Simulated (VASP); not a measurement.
# AlSi2N (P6_3/mmc) in VASP: notebook

Runs on AlSi2N. Level: PBE. Tasks: single point.

All numbers are computed with VASP 6.6.1; they aren't measurements. Logs are shortened: lines on timing, memory, paths and dates and some standing lists are left out, and cuts for length are marked.

## 1. The cell of the first run

It takes space group P6_3/mmc (No. 194, hexagonal). The conventional cell has a = 4.738 Å, b = 4.738 Å, c = 6.575 Å, α = 90.00°, β = 90.00°, γ = 120.00°. Within 3.6 Å of Al (site symmetry -6m2) lie 8 Si at 2.74 to 3.29 Å and 6 N at 3.19 Å. Within 3.6 Å of Si (site symmetry -6m2) lie 3 Si at 2.74 Å and 5 Al at 2.74 to 3.29 Å and 6 N at 3.19 Å. Si (site symmetry -6m2) has 2 N at 1.64 Å within 2.2 Å. N (site symmetry -3m) has 2 Si at 1.64 Å within 2.2 Å.

The cell was generated, and may not be a known phase.

## 2. Single point, PBE

File INCAR:

```
SYSTEM = AlSi2N
  PREC = Accurate
  ENCUT = 600
  EDIFF = 1E-6
  ISMEAR = 0
  SIGMA = 0.2
  LREAL = .False.
  LASPH = .True.
  NELM = 120
  ALGO = Normal
  ISIF = 2
  LWAVE = .False.
  LCHARG = .True.
  GGA = PE
  LELF = .True.
  LVHAR = .True.
  NBANDS = 26
  GGA_COMPAT = .False.
```

File KPOINTS:

```
regular mesh
0
Gamma
  4 4 3
  0 0 0
```

File POSCAR:

```
AlSi2N
1.0
    4.7381320745      0.0000000000      0.0000000000
   -2.3690660372      4.1033427430      0.0000000000
    0.0000000000      0.0000000000      6.5751493005
Al Si N
2 4 2
Direct
    0.3333333333      0.6666666667      0.7500000000
    0.6666666667      0.3333333333      0.2500000000
    0.3333333333      0.6666666667      0.2500000000
    0.6666666667      0.3333333333      0.7500000000
    0.0000000000      0.0000000000      0.2500000000
    0.0000000000      0.0000000000      0.7500000000
    0.0000000000      0.0000000000      0.0000000000
    0.0000000000      0.0000000000      0.5000000000
```

Potentials or basis: VASP PAW PBE potentials, release 64 (Al, Si, N).

Launch:

```sh
> cat potpaw_PBE.64/Al/POTCAR potpaw_PBE.64/Si/POTCAR potpaw_PBE.64/N/POTCAR > POTCAR
> mpirun -np 1 vasp_std > vasp.out
```

OUTCAR:

```text
SYSTEM = AlSi2N
   PREC = Accurate
   ENCUT = 600
   EDIFF = 1E-6
   ISMEAR = 0
   LREAL = .False.
   LASPH = .True.
   NELM = 120
   ISIF = 2
   GGA = PE

 ion  position               nearest neighbor table
   1  0.333  0.667  0.750-   6 2.74   4 2.74   4 2.74   6 2.74   6 2.74   4 2.74
   2  0.667  0.333  0.250-   5 2.74   3 2.74   3 2.74   5 2.74   5 2.74   3 2.74
   3  0.333  0.667  0.250-   5 2.74   2 2.74   2 2.74   5 2.74   5 2.74   2 2.74
   4  0.667  0.333  0.750-   6 2.74   1 2.74   1 2.74   6 2.74   6 2.74   1 2.74
   5  0.000  0.000  0.250-   7 1.64   8 1.64   2 2.74   3 2.74   3 2.74   2 2.74   2 2.74   3 2.74

   6  0.000  0.000  0.750-   7 1.64   8 1.64   1 2.74   4 2.74   1 2.74   4 2.74   4 2.74   1 2.74

   7  0.000  0.000  0.000-   5 1.64   6 1.64
   8  0.000  0.000  0.500-   5 1.64   6 1.64

  LATTYP: Found a hexagonal cell.
 ALAT       =     4.7381320745
 C/A-ratio  =     1.3877091641

  Lattice vectors:

 A1 = (   4.7381320745,   0.0000000000,   0.0000000000)
 A2 = (  -2.3690660372,   4.1033427430,   0.0000000000)
 A3 = (   0.0000000000,   0.0000000000,   6.5751493005)

Analysis of symmetry for initial positions (statically):
=====================================================================
 Subroutine PRICEL returns:
 Original cell was already a primitive cell.

 Routine SETGRP: Setting up the symmetry group for a
 hexagonal supercell.

 Subroutine GETGRP returns: Found 24 space group operations
 (whereof 12 operations were pure point group operations)
 out of a pool of 24 trial point group operations.

The static configuration has the point symmetry D_3d.
 The point group associated with its full space group is D_6h.

Analysis of symmetry for dynamics (positions and initial velocities):
=====================================================================
 Subroutine PRICEL returns:
 Original cell was already a primitive cell.

 Routine SETGRP: Setting up the symmetry group for a
 hexagonal supercell.

 Subroutine GETGRP returns: Found 24 space group operations
 (whereof 12 operations were pure point group operations)
 out of a pool of 24 trial point group operations.

The dynamic configuration has the point symmetry D_3d.
 The point group associated with its full space group is D_6h.

 Subroutine INISYM returns: Found 24 space group operations
 (whereof 12 operations are pure point group operations),
 and found     1 'primitive' translations

[... 96 lines left out ...]
   ISYM   =      2    0-nonsym 1-usesym 2-fastsym
   POTIM  = 0.5000    time-step for ionic-motion
   TEBEG  =    0.0;   TEEND  =   0.0 temperature during run
   PSTRESS=    0.0 pullay stress
   NELECT =      32.0000    total number of electrons
   NUPDOWN=      -1.0000    fix difference up-down
   EMIN   =  10.00;   EMAX   =-10.00  energy-range for DOS
   EFERMI =   0.00;   METHOD = LEGACY
   ISMEAR =     0;   SIGMA  =   0.20  broadening in eV -4-tet -1-fermi 0-gaus
   EFERMI_NEDOS =   21; number of points for ismear=-14 and -15
   IALGO  =     38    algorithm
   IMIX   =      4    mixing-type and parameters
     AMIX     =   0.40;   BMIX     =  1.00
     AMIX_MAG =   1.60;   BMIX_MAG =  1.00
  volume/ion in A,a.u.               =      15.98       107.83
  Fermi-wavevector in a.u.,A,eV,Ry     =   1.031750  1.949725 14.483522  1.064509
  Thomas-Fermi vector in A             =   2.165914
   LORBIT       =      0    0 simple, 1 ext, 2 COOP (PROOUT), +10 PAW based schemes
   GGA     = PE    functional components
   LHFCALC =     F    Hartree Fock is set to
   AEXX    =    0.0000 exact exchange contribution
   IVDW    =     0    specifies the selected vdW correction
   LEPSILON=     F    determine dielectric tensor
   LRPA    =     F    only Hartree local field effects (RPA)
 non-spin polarized calculation
 Gauss-broadening in eV      SIGMA  =   0.20
  energy-cutoff  :      600.00
  volume of cell :      127.84
 maximum number of plane-waves:      4287
 NGX is ok and might be reduce to    40

 number of electron      31.9999997 magnetization

 Free energy of the ion-electron system (eV)
  ---------------------------------------------------
  ext. energy  EPLUGINS =         0.00000000
  ---------------------------------------------------
  free energy    TOTEN  =       -40.89621703 eV

  energy without entropy =      -40.80130393  energy(sigma->0) =      -40.84876048

 E-fermi :   6.3609     XC(G=0):  -9.9970

 val. band max:        6.3291918062   @ k =   0.2500   0.2500   0.3333
 cond. band min:       6.4732644371   @ k =   0.2500   0.2500   0.0000
 fundamental gap:      0.1440726309
 Fermi energy:         6.3609016262

 k-point     1 :       0.0000    0.0000    0.0000
  band No.  band energies     occupation
      1     -10.2364      2.00000
      2      -9.0202      2.00000
      3      -4.9629      2.00000
      4      -2.5645      2.00000
      5      -0.4127      2.00000
      6       0.3975      2.00000
[... 221 lines left out ...]
     25      11.6734      0.00000
     26      12.1296      0.00000

------------------------ aborting loop because EDIFF is reached ----------------------------------------

  FORCE on cell =-STRESS in cart. coord.  units (eV):
  Direction    XX          YY          ZZ          XY          YZ          ZX
  --------------------------------------------------------------------------------------
  -------------------------------------------------------------------------------------
  Total        0.0307718      0.0307718      0.4197214      0.0000000      0.0000000      0.0000000
  in kB        0.3856676      0.3856676      5.2604288      0.0000000      0.0000000      0.0000000
  external PRESSURE =       2.0105880 kB  Pullay stress =       0.0000000 kB

 VOLUME and BASIS-vectors are now :
 -----------------------------------------------------------------------------
  energy-cutoff  :      600.00
  volume of cell :      127.84
      direct lattice vectors                 reciprocal lattice vectors
     4.738132075  0.000000000  0.000000000     0.211053636  0.121851873  0.000000000
    -2.369066037  4.103342743  0.000000000     0.000000000  0.243703747  0.000000000
     0.000000000  0.000000000  6.575149300     0.000000000  0.000000000  0.152087801

 POSITION                                       TOTAL-FORCE (eV/Angst)
 -----------------------------------------------------------------------------------
     -0.00000      2.73556      4.93136         0.000000      0.000000      0.000000
      2.36907      1.36778      1.64379         0.000000     -0.000000      0.000000
     -0.00000      2.73556      1.64379         0.000000     -0.000000      0.000000
      2.36907      1.36778      4.93136        -0.000000      0.000000      0.000000
      0.00000      0.00000      1.64379         0.000000     -0.000000      0.000000
      0.00000      0.00000      4.93136        -0.000000      0.000000      0.000000
      0.00000      0.00000      0.00000         0.000000     -0.000000      0.000000
      0.00000      0.00000      3.28757         0.000000     -0.000000      0.000000
 -----------------------------------------------------------------------------------
    total drift:                               -0.000000      0.000000     -0.000000

  FREE ENERGIE OF THE ION-ELECTRON SYSTEM (eV)
  ---------------------------------------------------
  free  energy   TOTEN  =       -40.8962170329 eV

  energy  without entropy=      -40.8013039346  energy(sigma->0) =      -40.84876048
```

Wall time 40 s (1 thread of Intel Xeon (Emerald Rapids), shared host); peak memory 0.28 GiB.

What came out:

| Property | Result |
| --- | --- |
| Free energy | -40.8962 eV |
| Pressure | 0.2 GPa |
| Band gap on the k mesh | zero (bands 16 and 17 overlap by 1.12 eV) |

Stress tensor (GPa, compression positive):
```
0.04 0.00 0.00
0.00 0.04 0.00
0.00 0.00 0.53
```

Levels at points of the mesh, in eV from the Fermi level:
| k point | band 13 | band 14 | band 15 | band 16 | band 17 | band 18 | band 19 | band 20 |
| --- | --- | --- | --- | --- | --- | --- | --- | --- |
| (0.00, 0.00, 0.00) | -2.47 | -1.71 | -1.59 | -1.59 | -1.01 | -1.01 | -0.23 | 0.94 |
| (0.50, 0.00, 0.00) | -2.20 | -1.66 | -0.80 | -0.08 | 0.36 | 0.94 | 3.52 | 3.92 |

Caveat: the k points lie up to 0.38 Å⁻¹ apart, too coarse for converged energies and pressures of a metal.

## 3. Single point, PBE

This run uses another cell than the first one, of 12.05 Å³/atom.

File INCAR:

```
  ALGO = Normal
  EDIFF = 1E-6
  ENCUT = 600
  GGA = PE
  GGA_COMPAT = F
  ISIF = 2
  ISMEAR = 0
  LASPH = T
  LCHARG = F
  LREAL = F
  LWAVE = F
  NBANDS = 26
  NELM = 120
  PREC = Accurate
  SIGMA = 0.2
```

File KPOINTS:

```
k-points
0
Gamma
  6 6 2
```

File POSCAR:

```
AlSi2N
1.0
    2.7913955142      0.0000000000      0.0000000000
   -1.3956977571      2.4174194273      0.0000000000
    0.0000000000      0.0000000000     14.2858376107
Al Si N
2 4 2
Direct
    0.6666666667      0.3333333333      0.2500000000
    0.3333333333      0.6666666667      0.7500000000
    0.3333333333      0.6666666667      0.0924968380
    0.6666666667      0.3333333333      0.9075031620
    0.6666666667      0.3333333333      0.5924968380
    0.3333333333      0.6666666667      0.4075031620
    0.0000000000      0.0000000000      0.0000000000
    0.0000000000      0.0000000000      0.5000000000
```

Potentials or basis: VASP PAW PBE potentials, release 64 (Al, Si, N).

Launch:

```sh
> cat potpaw_PBE.64/Al/POTCAR potpaw_PBE.64/Si/POTCAR potpaw_PBE.64/N/POTCAR > POTCAR
> mpirun -np 1 vasp_std > vasp.out
```

OUTCAR:

```text
EDIFF = 1E-6
   ENCUT = 600
   GGA = PE
   ISIF = 2
   ISMEAR = 0
   LASPH = T
   LREAL = F
   NELM = 120
   PREC = Accurate

 ion  position               nearest neighbor table
   1  0.667  0.333  0.250-   3 2.77   6 2.77   3 2.77   6 2.77   3 2.77   6 2.77
   2  0.333  0.667  0.750-   4 2.77   5 2.77   4 2.77   5 2.77   4 2.77   5 2.77
   3  0.333  0.667  0.092-   7 2.08   7 2.08   7 2.08   1 2.77   1 2.77   1 2.77   4 3.10   4 3.10
                             4 3.10
   4  0.667  0.333  0.908-   7 2.08   7 2.08   7 2.08   2 2.77   2 2.77   2 2.77   3 3.10   3 3.10
                             3 3.10
   5  0.667  0.333  0.592-   8 2.08   8 2.08   8 2.08   2 2.77   2 2.77   2 2.77   6 3.10   6 3.10
                             6 3.10
   6  0.333  0.667  0.408-   8 2.08   8 2.08   8 2.08   1 2.77   1 2.77   1 2.77   5 3.10   5 3.10
                             5 3.10
   7  0.000  0.000  0.000-   3 2.08   4 2.08   3 2.08   4 2.08   4 2.08   3 2.08
   8  0.000  0.000  0.500-   5 2.08   6 2.08   6 2.08   5 2.08   5 2.08   6 2.08

  LATTYP: Found a hexagonal cell.
 ALAT       =     2.7913955142
 C/A-ratio  =     5.1178120542

[... 190 lines left out ...]

 k-point     1 :       0.0000    0.0000    0.0000
  band No.  band energies     occupation
      1      -9.0650      2.00000
      2      -9.0576      2.00000
      3      -2.8980      2.00000
      4      -2.3904      2.00000
      5      -0.9828      2.00000
      6       1.0873      2.00000
[... 395 lines left out ...]
     25      14.4685      0.00000
     26      14.4685      0.00000

------------------------ aborting loop because EDIFF is reached ----------------------------------------

  FORCE on cell =-STRESS in cart. coord.  units (eV):
  Direction    XX          YY          ZZ          XY          YZ          ZX
  --------------------------------------------------------------------------------------
  -------------------------------------------------------------------------------------
  Total       -0.0784632     -0.0784632     -0.0983179      0.0000000      0.0000000      0.0000000
  in kB       -1.3040598     -1.3040598     -1.6340452      0.0000000      0.0000000      0.0000000
  external PRESSURE =      -1.4140550 kB  Pullay stress =       0.0000000 kB

 VOLUME and BASIS-vectors are now :
 -----------------------------------------------------------------------------
  energy-cutoff  :      600.00
  volume of cell :       96.40
      direct lattice vectors                 reciprocal lattice vectors
     2.791395514  0.000000000  0.000000000     0.358243751  0.206832126  0.000000000
    -1.395697757  2.417419427  0.000000000     0.000000000  0.413664252  0.000000000
     0.000000000  0.000000000 14.285837611     0.000000000  0.000000000  0.069999396

 POSITION                                       TOTAL-FORCE (eV/Angst)
 -----------------------------------------------------------------------------------
      1.39570      0.80581      3.57146         0.000000     -0.000000      0.000000
     -0.00000      1.61161     10.71438         0.000000      0.000000      0.000000
     -0.00000      1.61161      1.32139         0.000000     -0.000000     -0.028168
      1.39570      0.80581     12.96444        -0.000000      0.000000      0.028168
      1.39570      0.80581      8.46431        -0.000000      0.000000     -0.028168
     -0.00000      1.61161      5.82152         0.000000     -0.000000      0.028168
      0.00000      0.00000      0.00000         0.000000     -0.000000      0.000000
      0.00000      0.00000      7.14292         0.000000     -0.000000      0.000000
 -----------------------------------------------------------------------------------
    total drift:                                0.000000     -0.000000      0.000000

  FREE ENERGIE OF THE ION-ELECTRON SYSTEM (eV)
  ---------------------------------------------------
  free  energy   TOTEN  =       -43.5994563332 eV

  energy  without entropy=      -43.5793290336  energy(sigma->0) =      -43.58939268
```

stdout:

```text
POSCAR found type information on POSCAR AlSiN
 POSCAR found :  3 types and       8 ions
 scaLAPACK will be used
 LDA part: xc-table for (Slater+PW92), standard interpolation
 POSCAR, INCAR and KPOINTS ok, starting setup
 FFT: planning ... GRIDC
 FFT: planning ... GRID_SOFT
 FFT: planning ... GRID
 WAVECAR not read
 entering main loop
```

It took 36 s on 1 thread of Intel Xeon 8481C, shared host; peak memory 0.25 GiB.

Results:

```yaml
Free_energy: -43.5995 eV
Pressure: -0.1 GPa
Largest_force: 0.028 eV/Å
Band_gap_on_the_k_mesh: zero (bands 16 and 17 overlap by 5.78 eV)
```

Forces in eV/Å, atoms in the order of the input:
```
Al   0.000  0.000  0.000
Al   0.000  0.000  0.000
Si   0.000  0.000 -0.028
Si   0.000  0.000  0.028
Si   0.000  0.000 -0.028
Si   0.000  0.000  0.028
N    0.000  0.000  0.000
N    0.000  0.000  0.000
```

Levels at points of the mesh, in eV from the Fermi level:
| k point | band 13 | band 14 | band 15 | band 16 | band 17 | band 18 | band 19 | band 20 |
| --- | --- | --- | --- | --- | --- | --- | --- | --- |
| (0.00, 0.00, 0.00) | -2.61 | -0.65 | 0.95 | 3.68 | 4.65 | 5.57 | 7.27 | 7.27 |
| (0.50, 0.00, 0.00) | -3.58 | -3.37 | -3.28 | -1.30 | -0.77 | 0.48 | 1.73 | 2.09 |
| (0.00, 0.00, 0.50) | -2.42 | -2.42 | 2.48 | 2.48 | 5.23 | 5.23 | 7.32 | 7.32 |
| (0.50, 0.00, 0.50) | -4.15 | -4.15 | -2.00 | -2.00 | -0.05 | -0.05 | 1.63 | 1.63 |

Caveat: the k points lie up to 0.43 Å⁻¹ apart, too coarse for converged energies and pressures of a metal.

The gap in the log of VASP goes by the Fermi energy; the results here count the filled bands.